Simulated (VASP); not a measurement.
# AlCo3 (Pm-3m) in VASP: a series of runs

The runs below take AlCo3 through single point, with PBEsol.

Program: VASP 6.6.1. These are calculated values, not measurements. Logs are shortened: lines on timing, memory, paths and dates and some standing lists are left out, and cuts for length are marked.

**1. The cell of the first run**

The structure is cubic, space group Pm-3m (No. 221). The conventional cell has a = 3.575 Å, b = 3.575 Å, c = 3.575 Å, α = 90.00°, β = 90.00°, γ = 90.00°. Al (site symmetry m-3m) has 12 Co at 2.53 Å within 3.3 Å. Within 3.3 Å of Co (site symmetry 4/mmm) lie 4 Al at 2.53 Å and 8 Co at 2.53 Å.

**2. Single point, PBEsol**

Input file INCAR:

```
SYSTEM = AlCo3
ALGO = Normal
EDIFF = 1E-7
ENCUT = 520
GGA = PS
ISIF = 2
ISMEAR = 0
LASPH = .TRUE.
LCHARG = .FALSE.
LREAL = .FALSE.
LWAVE = .FALSE.
NBANDS = 23
NELM = 100
PREC = Accurate
SIGMA = 0.1
```

Input file KPOINTS:

```
k-points
0
G
  12 12 12
  0 0 0
```

Input file POSCAR:

```
AlCo3
1.0
    3.5749480000      0.0000000000      0.0000000000
    0.0000000000      3.5749480000      0.0000000000
    0.0000000000      0.0000000000      3.5749480000
Al Co
1 3
Direct
    0.0000000000      0.0000000000      0.0000000000
    0.5000000000      0.5000000000      0.0000000000
    0.5000000000      0.0000000000      0.5000000000
    0.0000000000      0.5000000000      0.5000000000
```

Potentials or basis: VASP PAW PBE potentials, release 64 (Al, Co).

Command:

```
$ cat potpaw_PBE.64/Al/POTCAR potpaw_PBE.64/Co/POTCAR > POTCAR
$ mpirun -np 1 vasp_std > vasp.out
```

OUTCAR:

```text
SYSTEM = AlCo3
   EDIFF = 1E-7
   ENCUT = 520
   GGA = PS
   ISIF = 2
   ISMEAR = 0
   LASPH = .TRUE.
   LREAL = .FALSE.
   NELM = 100
   PREC = Accurate

 ion  position               nearest neighbor table
   1  0.000  0.000  0.000-   2 2.53   3 2.53   4 2.53   3 2.53   4 2.53   2 2.53   4 2.53   4 2.53
                             2 2.53   3 2.53   3 2.53   2 2.53
   2  0.500  0.500  0.000-   1 2.53   3 2.53   4 2.53   3 2.53   4 2.53   1 2.53   3 2.53   3 2.53
                             1 2.53   4 2.53   4 2.53   1 2.53
   3  0.500  0.000  0.500-   1 2.53   2 2.53   4 2.53   1 2.53   2 2.53   2 2.53   4 2.53   2 2.53
                             1 2.53   4 2.53   1 2.53   4 2.53
   4  0.000  0.500  0.500-   1 2.53   2 2.53   3 2.53   1 2.53   2 2.53   1 2.53   3 2.53   1 2.53
                             2 2.53   3 2.53   2 2.53   3 2.53

  LATTYP: Found a simple cubic cell.
 ALAT       =     3.5749480000

  Lattice vectors:

 A1 = (   3.5749480000,   0.0000000000,   0.0000000000)
 A2 = (   0.0000000000,   3.5749480000,   0.0000000000)
 A3 = (   0.0000000000,   0.0000000000,   3.5749480000)

Analysis of symmetry for initial positions (statically):
=====================================================================
 Subroutine PRICEL returns:
 Original cell was already a primitive cell.

 Routine SETGRP: Setting up the symmetry group for a
 simple cubic supercell.

 Subroutine GETGRP returns: Found 48 space group operations
 (whereof 48 operations were pure point group operations)
 out of a pool of 48 trial point group operations.

The static configuration has the point symmetry O_h .

Analysis of symmetry for dynamics (positions and initial velocities):
=====================================================================
 Subroutine PRICEL returns:
 Original cell was already a primitive cell.

 Routine SETGRP: Setting up the symmetry group for a
 simple cubic supercell.

 Subroutine GETGRP returns: Found 48 space group operations
 (whereof 48 operations were pure point group operations)
 out of a pool of 48 trial point group operations.

The dynamic configuration has the point symmetry O_h .

 Subroutine INISYM returns: Found 48 space group operations
 (whereof 48 operations are pure point group operations),
 and found     1 'primitive' translations

----------------------------------------------------------------------------------------

                                     Primitive cell

  volume of cell :      45.6887

  direct lattice vectors                    reciprocal lattice vectors
     3.574948000  0.000000000  0.000000000     0.279724348  0.000000000  0.000000000
     0.000000000  3.574948000  0.000000000     0.000000000  0.279724348  0.000000000
     0.000000000  0.000000000  3.574948000     0.000000000  0.000000000  0.279724348

  length of vectors
     3.574948000  3.574948000  3.574948000     0.279724348  0.279724348  0.279724348

  position of ions in fractional coordinates (direct lattice)
     0.000000000  0.000000000  0.000000000
     0.500000000  0.500000000  0.000000000
     0.500000000  0.000000000  0.500000000
     0.000000000  0.500000000  0.500000000

  ion indices of the primitive-cell ions
   primitive index   ion index
                 1           1
                 2           2
                 3           3
                 4           4

----------------------------------------------------------------------------------------

 KPOINTS: k-points

Automatic generation of k-mesh.
 Grid dimensions read from file:
 generate k-points for:   12   12   12

 Generating k-lattice:

  Cartesian coordinates                     Fractional coordinates (reciprocal lattice)
     0.023310362  0.000000000  0.000000000     0.083333333  0.000000000  0.000000000
     0.000000000  0.023310362  0.000000000     0.000000000  0.083333333  0.000000000
     0.000000000  0.000000000  0.023310362     0.000000000  0.000000000  0.083333333

  Length of vectors
     0.023310362  0.023310362  0.023310362

  Shift w.r.t. Gamma in fractional coordinates (k-lattice)
     0.000000000  0.000000000  0.000000000

 Subroutine IBZKPT returns following result:
 ===========================================

 Found     84 irreducible k-points:

 Following reciprocal coordinates:
            Coordinates               Weight
  0.000000  0.000000  0.000000      1.000000
  0.083333  0.000000  0.000000      6.000000
  0.166667  0.000000  0.000000      6.000000
  0.250000  0.000000  0.000000      6.000000
  0.333333  0.000000  0.000000      6.000000
  0.416667  0.000000  0.000000      6.000000
[... 16 lines left out ...]
  0.333333  0.333333  0.000000     12.000000
  0.416667  0.333333  0.000000     24.000000
 [... further k-points ...]
   k-points           NKPTS =     84   k-points in BZ     NKDIM =     84   number of bands    NBANDS=     23
   number of dos      NEDOS =    301   number of ions     NIONS =      4
   total plane-waves  NPLWV =  21952
   dimension x,y,z NGX =    28 NGY =   28 NGZ =   28
   dimension x,y,z NGXF=    56 NGYF=   56 NGZF=   56
   ions per type =               1   3
   NGX,Y,Z   is equivalent  to a cutoff of  13.02, 13.02, 13.02 a.u.
   NGXF,Y,Z  is equivalent  to a cutoff of  26.04, 26.04, 26.04 a.u.
 SYSTEM =  AlCo3
   PREC   = accura    normal or accurate (medium, high low for compatibility)
   ISTART =      0    job   : 0-new  1-cont  2-samecut
   ICHARG =      2    charge: 1-file 2-atom 10-const
   ISPIN  =      1    spin polarized calculation?
   LNONCOLLINEAR =      F non collinear calculations
   LSORBIT =      F    spin-orbit coupling
   LASPH  =      T    aspherical Exc in radial PAW
   ENCUT  =  520.0 eV  38.22 Ry    6.18 a.u.   6.65  6.65  6.65*2*pi/ulx,y,z
   NELM   =    100;   NELMIN=  2; NELMDL= -5     # of ELM steps
   EDIFF  = 0.1E-06   stopping-criterion for ELM
   LREAL  =      F    real-space projection
   EDIFFG = 0.1E-05   stopping-criterion for IOM
   NSW    =      0    number of steps for IOM
   IBRION =     -1    ionic relax: 0-MD 1-quasi-New 2-CG
   NFREE  =      0    steps in history (QN), initial steepest desc. (CG)
   ISIF   =      2    stress and relaxation
   ISYM   =      2    0-nonsym 1-usesym 2-fastsym
   POTIM  = 0.5000    time-step for ionic-motion
   TEBEG  =    0.0;   TEEND  =   0.0 temperature during run
   PSTRESS=    0.0 pullay stress
   NELECT =      30.0000    total number of electrons
   NUPDOWN=      -1.0000    fix difference up-down
   EMIN   =  10.00;   EMAX   =-10.00  energy-range for DOS
   EFERMI =   0.00;   METHOD = LEGACY
   ISMEAR =     0;   SIGMA  =   0.10  broadening in eV -4-tet -1-fermi 0-gaus
   EFERMI_NEDOS =   21; number of points for ismear=-14 and -15
   IALGO  =     38    algorithm
   IMIX   =      4    mixing-type and parameters
     AMIX     =   0.40;   BMIX     =  1.00
     AMIX_MAG =   1.60;   BMIX_MAG =  1.00
  volume/ion in A,a.u.               =      11.42        77.08
  Fermi-wavevector in a.u.,A,eV,Ry     =   1.422915  2.688919 27.547527  2.024686
  Thomas-Fermi vector in A             =   2.543568
   LORBIT       =      0    0 simple, 1 ext, 2 COOP (PROOUT), +10 PAW based schemes
   GGA     = PS    functional components
   LHFCALC =     F    Hartree Fock is set to
   AEXX    =    0.0000 exact exchange contribution
   IVDW    =     0    specifies the selected vdW correction
   LEPSILON=     F    determine dielectric tensor
   LRPA    =     F    only Hartree local field effects (RPA)
 non-spin polarized calculation
 Gauss-broadening in eV      SIGMA  =   0.10
  energy-cutoff  :      520.00
  volume of cell :       45.69
 maximum number of plane-waves:      1253
 NGX is ok and might be reduce to    28
   NGX = 13   NGY = 13   NGZ = 13

 number of electron      30.0000035 magnetization

 Free energy of the ion-electron system (eV)
  ---------------------------------------------------
  ext. energy  EPLUGINS =         0.00000000
  ---------------------------------------------------
  free energy    TOTEN  =       -27.79477662 eV

  energy without entropy =      -27.75446424  energy(sigma->0) =      -27.77462043

 E-fermi :   9.6539     XC(G=0): -12.8658

 val. band max:        9.6535146123   @ k =   0.0833   0.0000   0.0000
 cond. band min:       9.6559912664   @ k =   0.5000   0.3333   0.1667
 fundamental gap:      0.0024766541
 Fermi energy:         9.6539458615

 k-point     1 :       0.0000    0.0000    0.0000
  band No.  band energies     occupation
      1      -0.0510      2.00000
      2       5.4521      2.00000
      3       6.3070      2.00000
      4       6.3070      2.00000
      5       6.7113      2.00000
      6       6.7113      2.00000
[... 15 lines left out ...]
     22      17.4026      0.00000
     23      21.8745      0.00000

 k-point     2 :       0.0833    0.0000    0.0000
  band No.  band energies     occupation
      1       0.0338      2.00000
      2       5.4824      2.00000
      3       6.2497      2.00000
      4       6.3651      2.00000
      5       6.7258      2.00000
      6       6.7258      2.00000
[... 15 lines left out ...]
     22      17.7067      0.00000
     23      21.5667      0.00000

 k-point     3 :       0.1667    0.0000    0.0000
  band No.  band energies     occupation
      1       0.2862      2.00000
      2       5.5262      2.00000
      3       6.0855      2.00000
      4       6.5333      2.00000
      5       6.7673      2.00000
      6       6.7673      2.00000
[... 15 lines left out ...]
     22      18.8135      0.00000
     23      20.5254      0.00000

 k-point     4 :       0.2500    0.0000    0.0000
  band No.  band energies     occupation
      1       0.6993      2.00000
      2       5.2925      2.00000
      3       6.0179      2.00000
      4       6.7911      2.00000
      5       6.8289      2.00000
      6       6.8289      2.00000
[... 15 lines left out ...]
     22      19.2382      0.00000
     23      19.2382      0.00000

 k-point     5 :       0.3333    0.0000    0.0000
  band No.  band energies     occupation
      1       1.2585      2.00000
      2       4.6320      2.00000
      3       6.1635      2.00000
      4       6.8978      2.00000
      5       6.8978      2.00000
      6       7.0014      2.00000
[... 15 lines left out ...]
     22      17.9591      0.00000
     23      17.9591      0.00000

 k-point     6 :       0.4167    0.0000    0.0000
  band No.  band energies     occupation
      1       1.9262      2.00000
      2       3.8167      2.00000
      3       6.3225      2.00000
      4       6.9545      2.00000
      5       6.9545      2.00000
      6       7.0932      2.00000
[... 15 lines left out ...]
     22      16.7403      0.00000
     23      17.5289      0.00000

 k-point     7 :       0.5000    0.0000    0.0000
  band No.  band energies     occupation
      1       2.4306      2.00000
      2       3.2501      2.00000
      3       6.3889      2.00000
      4       6.9769      2.00000
      5       6.9769      2.00000
      6       7.1304      2.00000
[... 353 lines left out ...]
     22      18.7238      0.00000
     23      20.3924      0.00000

 k-point    21 :       0.4167    0.2500    0.0000
  band No.  band energies     occupation
      1       2.5678      2.00000
      2       4.3932      2.00000
      3       6.1900      2.00000
      4       6.6843      2.00000
      5       6.8915      2.00000
      6       7.3118      2.00000
[... 15 lines left out ...]
     22      17.5639      0.00000
     23      20.1434      0.00000

 k-point    22 :       0.5000    0.2500    0.0000
  band No.  band energies     occupation
      1       3.0113      2.00000
      2       3.9010      2.00000
      3       6.2802      2.00000
      4       6.6796      2.00000
      5       6.9298      2.00000
      6       7.2488      2.00000
[... 15 lines left out ...]
     22      17.5770      0.00000
     23      20.0161      0.00000

 k-point    23 :       0.3333    0.3333    0.0000
  band No.  band energies     occupation
      1       2.4489      2.00000
      2       5.3954      2.00000
      3       5.4738      2.00000
      4       6.7349      2.00000
      5       6.8502      2.00000
      6       7.2333      2.00000
[... 15 lines left out ...]
     22      18.9742      0.00000
     23      19.5831      0.00000

 k-point    24 :       0.4167    0.3333    0.0000
  band No.  band energies     occupation
      1       3.0313      2.00000
      2       4.7718      2.00000
      3       5.7031      2.00000
      4       6.7702      2.00000
      5       6.8844      2.00000
      6       7.3681      2.00000
[... 15 lines left out ...]
     22      18.0877      0.00000
     23      19.8744      0.00000

 [... further k-points ...]
[... 5 lines left out ...]
  --------------------------------------------------------------------------------------
  -------------------------------------------------------------------------------------
  Total       -3.9677333     -3.9677333     -3.9677333     -0.0000000     -0.0000000     -0.0000000
  in kB     -139.1373965   -139.1373965   -139.1373965     -0.0000000     -0.0000000     -0.0000000
  external PRESSURE =    -139.1373965 kB  Pullay stress =       0.0000000 kB

 VOLUME and BASIS-vectors are now :
 -----------------------------------------------------------------------------
  energy-cutoff  :      520.00
  volume of cell :       45.69
      direct lattice vectors                 reciprocal lattice vectors
     3.574948000  0.000000000  0.000000000     0.279724348  0.000000000  0.000000000
     0.000000000  3.574948000  0.000000000     0.000000000  0.279724348  0.000000000
     0.000000000  0.000000000  3.574948000     0.000000000  0.000000000  0.279724348

 POSITION                                       TOTAL-FORCE (eV/Angst)
 -----------------------------------------------------------------------------------
      0.00000      0.00000      0.00000         0.000000      0.000000      0.000000
      1.78747      1.78747      0.00000         0.000000      0.000000      0.000000
      1.78747      0.00000      1.78747         0.000000      0.000000      0.000000
      0.00000      1.78747      1.78747         0.000000      0.000000      0.000000
 -----------------------------------------------------------------------------------
    total drift:                                0.000000      0.000000      0.000000

  FREE ENERGIE OF THE ION-ELECTRON SYSTEM (eV)
  ---------------------------------------------------
  free  energy   TOTEN  =       -27.7947766201 eV

  energy  without entropy=      -27.7544642446  energy(sigma->0) =      -27.77462043
```

Wall time 38 s (1 thread of Intel Xeon 6975P-C (Granite Rapids), shared host); peak memory 0.2 GiB.

Results:

```
Free energy            : -27.7948 eV
Pressure               : -13.9 GPa
Band gap on the k mesh : zero (bands 15 and 16 overlap by 1.02 eV)
```

Levels at points of the mesh, in eV from the Fermi level:
```
           k point  band 11  band 12  band 13  band 14  band 15  band 16  band 17  band 18  band 19  band 20
(0.00, 0.00, 0.00)     0.06     0.06     0.51     0.73     0.73     0.73     1.05     1.05     1.05     7.24
(0.50, 0.00, 0.00)    -1.18    -0.67    -0.59    -0.59    -0.41     0.14     0.73     5.92     5.92     5.97
(0.50, 0.50, 0.00)    -0.80    -0.77    -0.77    -0.70    -0.31    -0.29     0.00     1.61     1.61     8.51
(0.50, 0.50, 0.50)    -0.79    -0.79    -0.79    -0.42    -0.42     0.01     0.53     0.53     0.53     3.98
```

Caveat: the cell stands under tension; the PAW data sets were made with another functional, which shifts forces and pressure a little; the run has no spin polarisation. Spin polarisation is off, so any magnetic state and its effect on volume and gap are missing.

**3. Single point, PBEsol**

This run uses another cell than the first one, of 11.88 Å³/atom.

Input file INCAR:

```
PREC     = Accurate       # precision mode
ENCUT    = 520            # plane-wave cutoff, eV
EDIFF    = 1E-6           # SCF threshold, eV
ISMEAR   = 0              # smearing method
SIGMA    = 0.1            # smearing width, eV
LREAL    = False          # projectors in reciprocal space
LASPH    = True           # aspherical terms in the spheres
NELM     = 80             # most SCF steps
ALGO     = Normal         # electronic algorithm
ISIF     = 2              # what is computed and relaxed
LWAVE    = False          # write WAVECAR
LCHARG   = False          # write CHGCAR
GGA      = PS             # functional
NBANDS   = 23             # bands
```

Input file KPOINTS:

```
regular mesh
0
Gamma
  12 12 12
```

Input file POSCAR:

```
AlCo3
1.0
    3.6219921844      0.0000000000      0.0000000000
    0.0000000000      3.6219921844      0.0000000000
    0.0000000000      0.0000000000      3.6219921844
Al Co
1 3
Direct
    0.0000000000      0.0000000000      0.0000000000
    0.5000000000      0.5000000000      0.0000000000
    0.5000000000      0.0000000000      0.5000000000
    0.0000000000      0.5000000000      0.5000000000
```

Potentials or basis: VASP PAW PBE potentials, release 64 (Al, Co).

Command:

```
$ cat potpaw_PBE.64/Al/POTCAR potpaw_PBE.64/Co/POTCAR > POTCAR
$ mpirun -np 1 vasp_std > vasp.out
```

Wall time 33 s (1 thread of Intel Xeon 6975P-C (Granite Rapids), shared host); peak memory 0.21 GiB.

The run converged. Its results:

```
Free energy            : -27.6017 eV
Pressure               : -19.7 GPa
Band gap on the k mesh : zero (bands 15 and 16 overlap by 0.96 eV)
```

Levels at points of the mesh, in eV from the Fermi level:
| k point | band 11 | band 12 | band 13 | band 14 | band 15 | band 16 | band 17 | band 18 | band 19 | band 20 |
| --- | --- | --- | --- | --- | --- | --- | --- | --- | --- | --- |
| (0.00, 0.00, 0.00) | 0.06 | 0.06 | 0.48 | 0.68 | 0.68 | 0.68 | 1.03 | 1.03 | 1.03 | 6.99 |
| (0.50, 0.00, 0.00) | -1.11 | -0.63 | -0.56 | -0.56 | -0.39 | 0.13 | 0.69 | 5.70 | 5.70 | 5.81 |
| (0.50, 0.50, 0.00) | -0.76 | -0.73 | -0.73 | -0.67 | -0.29 | -0.28 | 0.01 | 1.52 | 1.52 | 8.20 |
| (0.50, 0.50, 0.50) | -0.74 | -0.74 | -0.74 | -0.39 | -0.39 | 0.04 | 0.49 | 0.49 | 0.49 | 3.70 |

Caveat: the cell stands under tension; the PAW data sets were made with another functional, which shifts forces and pressure a little; the run has no spin polarisation.
